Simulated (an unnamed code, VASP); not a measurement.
## NiO in VASP and in the unnamed code

The input INCAR:

```
SYSTEM = NiO
  PREC = Accurate
  ENCUT = 1340
  EDIFF = 1E-6
  ISMEAR = -1
  SIGMA = 0.05
  LREAL = .FALSE.
  LASPH = .TRUE.
  NELM = 200
  ALGO = Normal
  ISIF = 2
  LWAVE = .FALSE.
  LCHARG = .TRUE.
  ISPIN = 2
  MAGMOM = 1 0
  LORBIT = 11
  LMAXMIX = 4
  GGA = PE
  LELF = .TRUE.
  LVHAR = .TRUE.
  NBANDS = 23
  GGA_COMPAT = .FALSE.
```

File KPOINTS:

```
regular mesh
0
G
  10 10 10
  0 0 0
```

POSCAR

```
NiO
1.0
    0.0000000000      2.2369323500      2.2369323500
    2.2369323500      0.0000000000      2.2369323500
    2.2369323500      2.2369323500      0.0000000000
Ni O
1 1
Direct
    0.0000000000      0.0000000000      0.0000000000
    0.2500000000      0.2500000000      0.2500000000
```

The input input.yaml:

```yaml
crystal:
  lattice:
    - [0.0, 2.23693235, 2.23693235]
    - [2.23693235, 0.0, 2.23693235]
    - [2.23693235, 2.23693235, 0.0]
  atoms:
    - { symbol: Ni, position: [0.0, 0.0, 0.0], spin: 1.0 }
    - { symbol: O, position: [0.25, 0.25, 0.25] }
hamiltonian:
  xc: pbe
  pseudopotentials: { kind: paw }
magnetization:
  spin_polarized: true
kpoints:
  mp_grid: { grid: [10, 10, 10] }
scf:
  occupations: { method: fermi_dirac, width: 0.05 }
output:
  forces: true
  stress: true
  eigenvalues: true
```

Alike in both runs: task single point; functional PBE; k mesh 10 × 10 × 10; occupations fermi-dirac, width 0.05 eV; collinear spin.

```csv
,VASP,unnamed code
version,VASP 6.6.1,unnamed code
potentials or method,"VASP PAW PBE potentials, release 64 (Ni_sv_GW, O_h)",unnamed-code PAW
plane-wave cutoff (eV),1340,420
valence electrons in the cell,24,24
```

|  | VASP | unnamed code | unnamed code less VASP |
| --- | --- | --- | --- |
| gap on the k mesh at the Fermi level (eV) | none | none | - |
| pressure (GPa) | 1.2 | 0.8 | -0.44 |
| net moment per atom (μB) | 0.96 | 0.96 | -0.002 |
| size of the moment on the site where the two differ most (μB) | 0.27 | 0.37 | +0.094 |

Site moments also hang on the region over which each program counts them. A gap of «none» marks a metal or a gap that the smearing closes.

Time and hardware:

- unnamed code: 3.9 s of wall time on 1 thread of an Intel Xeon at 2.3 GHz, started by `dft run input.yaml --threads 1 --pin off --max-ram 3584MiB --backend cpu --events-out ev --progress --plain --runs-dir out`.

Each run was timed once on a shared host, so it is rough. A run may also have computed things that aren't shown. The unnamed code was a development build.
